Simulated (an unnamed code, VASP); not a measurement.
Te: VASP beside the unnamed code

Contents of INCAR:

```
  PREC = Accurate
  ENCUT = 520
  EDIFF = 1E-6
  ISMEAR = 0
  SIGMA = 0.15
  LREAL = False
  LASPH = True
  NELM = 80
  ALGO = Normal
  ISIF = 2
  LWAVE = False
  LCHARG = False
  GGA = PS
  NBANDS = 9
```

The input KPOINTS:

```
Automatic mesh
0
Gamma
  15 15 15
```

File POSCAR:

```
Te
1.0
    2.2910623332      1.3227454549      1.7146310502
   -2.2910623332      1.3227454549      1.7146310502
    0.0000000000     -2.6454909096      1.7146310503
Te
1
Direct
    0.5000000000      0.5000000000      0.5000000000
```

Input for the unnamed code:

```yaml
crystal:
  lattice:
    - [2.2910623332, 1.3227454549, 1.7146310502]
    - [-2.2910623332, 1.3227454549, 1.7146310502]
    - [0.0, -2.6454909096, 1.7146310503]
  atoms:
    - { symbol: Te, position: [0.5, 0.5, 0.5] }
basis:
  ecutwfc: 420
kpoints:
  mp_grid: { grid: [15, 15, 15] }
hamiltonian:
  xc: pbesol
  pseudopotentials: { kind: paw }
scf:
  occupations: { method: gaussian, width: 0.15 }
output:
  forces: true
  stress: true
  eigenvalues: true
  write_density: true
  write_potential: true
  elf: true
  volumetric_format: npy
```

Alike in both runs: task single point; functional PBEsol; k mesh 15 × 15 × 15; occupations gaussian, width 0.15 eV; no spin polarisation.

|  | VASP | unnamed code |
| --- | --- | --- |
| version | VASP 6.6.1 | unnamed code |
| potentials or method | VASP PAW PBE potentials, release 64 (Te) | scalar-relativistic, plane waves, PAW |
| plane-wave cutoff (eV) | 520 | 420 |
| valence electrons in the cell | 6 | 16 |

VASP gave:

| Item | Value |
| --- | --- |
| gap on the k mesh at the Fermi level (eV) | none |
| pressure (GPa) | -0.2 |
| traceless stress, the component that is largest in VASP (GPa) | 0.15 |

**Question.** What did the unnamed code give for the same quantities?

**Answer.** gap on the k mesh at the Fermi level (eV): none; pressure (GPa): -0.3; traceless stress, the component that is largest in VASP (GPa): 0.16.

VASP's potentials were made for PBE, not for PBEsol. A gap of «none» marks a metal or a gap that the smearing closes. The functional is the same, so the differences come from potentials, cutoffs and numerics. VASP's potentials hold 6 valence electrons a cell and the unnamed code's 16, so a difference there can come from the potentials and not from the codes.

Neither program's run includes spin-orbit coupling.

Cost of the runs:

- unnamed code: 17 s of wall time on 1 thread of an Arm Neoverse N1, started by `dft run input.yaml --threads 1 --pin off --max-ram 2048MiB --backend cpu --events-out ev --progress --plain --runs-dir out`.

Each run was timed once on a host shared with other jobs, which can slow it. A run may also have computed things that aren't shown. The unnamed code was a development build.
